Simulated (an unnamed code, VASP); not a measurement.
**Two plane-wave programs on HfBe2Si2**

```
Hf Be Si
1.0
     3.28622   -1.89328    0.00766
     3.28622    1.89328    0.00766
    -0.73274    0.00000    5.71576
Hf Be Si
1 2 2
Direct
  0.00000 0.00000 0.00000
  0.29252 0.29252 0.69288
  0.70748 0.70748 0.30712
  0.37528 0.37528 0.30146
  0.62472 0.62472 0.69854
```

Change from the starting cell: the structure that the rattled cell fell into.

Alike in both runs: functional PBE; k mesh 12 × 12 × 8; occupations gaussian, width 0.1 eV; no spin polarisation.

The unnamed code relaxed the structure, and its values are those at the end. VASP's run is a single point on that final structure, the one shown.

```csv
,VASP,unnamed code
version,VASP 6.6.1,unnamed code
potentials or method,"VASP PAW PBE potentials, release 64 (Hf_pv, Be, Si), cutoff 520 eV","scalar-relativistic, plane waves, PAW"
valence electrons in the cell,22,38
```

```csv
,VASP,unnamed code,unnamed code less VASP
gap on the k mesh at the Fermi level (eV),none,none,-
pressure (GPa),-0.1,0.0,+0.08
rms of the force components (eV/Å),0.003,0.001,-0.0021
```

A gap of «none» marks a metal or a gap that the smearing closes. The functional is the same, so the differences come from potentials, cutoffs and numerics. VASP's potentials hold 22 valence electrons a cell and the unnamed code's 38, so a difference there can come from the potentials and not from the codes.

Spin-orbit coupling is off throughout.

How long it took:

- unnamed code: 149 s of wall time on 1 thread of an Arm Neoverse V1, started by `dft run input.yaml --threads 1 --pin off --max-ram 2560MiB --backend cpu --events-out ev --progress --plain --runs-dir out`.

Each time is that of a single run on a shared host, so it is rough. The unnamed code's time covers its whole relaxation, of 5 steps. The unnamed code was a development build. These times show the scale of the cost.
